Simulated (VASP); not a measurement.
Wanted: the native input for a VASP 6.6.1 run.

- Task: relaxation of the atoms
- Functional: PBE
- Potentials or basis: VASP PAW PBE potentials, release 64 (Ge_d, Li_sv)
- Cutoff: 520 eV
- k mesh: 2 × 2 × 2
- Occupations: fermi-dirac, width 0.1 eV
- Spin: no spin polarisation
- Dipole correction: no
- Further INCAR settings: LREAL = Auto; ALGO = Normal; EDIFF = 1e-07; IBRION = 2; EDIFFG = -0.08; NSW = 45

The structure of LiGe16 (a cell with a defect) lies in POSCAR:

```
LiGe16
1.0
    0.0000000000      5.6600000000      5.6600000000
    5.6600000000      0.0000000000      5.6600000000
    5.6600000000      5.6600000000      0.0000000000
Ge Li
16 1
Direct
    0.0000000000      0.0000000000      0.0000000000
    0.1250000000      0.1250000000      0.1250000000
    0.0000000000      0.0000000000      0.5000000000
    0.1250000000      0.1250000000      0.6250000000
    0.0000000000      0.5000000000      0.0000000000
    0.1250000000      0.6250000000      0.1250000000
    0.0000000000      0.5000000000      0.5000000000
    0.1250000000      0.6250000000      0.6250000000
    0.5000000000      0.0000000000      0.0000000000
    0.6250000000      0.1250000000      0.1250000000
    0.5000000000      0.0000000000      0.5000000000
    0.6250000000      0.1250000000      0.6250000000
    0.5000000000      0.5000000000      0.0000000000
    0.6250000000      0.6250000000      0.1250000000
    0.5000000000      0.5000000000      0.5000000000
    0.6250000000      0.6250000000      0.6250000000
    0.7517008000      0.2436393000      0.2414707000
```

The input as run:

INCAR

```
SYSTEM = LiGe16
ALGO = Normal
EDIFF = 1E-7
EDIFFG = -0.08
ENCUT = 520
GGA = PE
IBRION = 2
ISIF = 2
ISMEAR = -1
KPAR = 2
LASPH = .TRUE.
LCHARG = .FALSE.
LREAL = Auto
LWAVE = .FALSE.
NELM = 100
NSW = 45
PREC = Accurate
SIGMA = 0.1
```

KPOINTS

```
k-points
0
G
  2 2 2
  0 0 0
```

Potentials or basis: VASP PAW PBE potentials, release 64 (Ge_d, Li_sv).

Launch:

```sh
$ cat potpaw_PBE.64/Ge_d/POTCAR potpaw_PBE.64/Li_sv/POTCAR > POTCAR
$ mpirun -np 4 vasp_std > vasp.out
```

It gave:

```json
{
  "Energy gained by relaxing": "5.7 meV/atom",
  "Ionic steps": "7",
  "Largest force after relaxing": "0.047 eV/Å",
  "Band gap on the k mesh": "zero (an odd number of electrons rules out a gap without spin polarisation)"
}
```

Caveat: the k points lie up to 0.48 Å⁻¹ apart, too coarse for converged energies and pressures of a metal; an odd number of electrons without spin polarisation forces a metal; a magnetic or distorted state may lie lower; the relaxation stopped at a loose force limit of 0.08 eV/Å, so its end isn't a converged minimum.

Wall time 14 min on 4 MPI ranks on Intel(R) Xeon(R) Platinum 8488C (Sapphire Rapids), on a shared host, peak memory 0.43 GiB a rank.
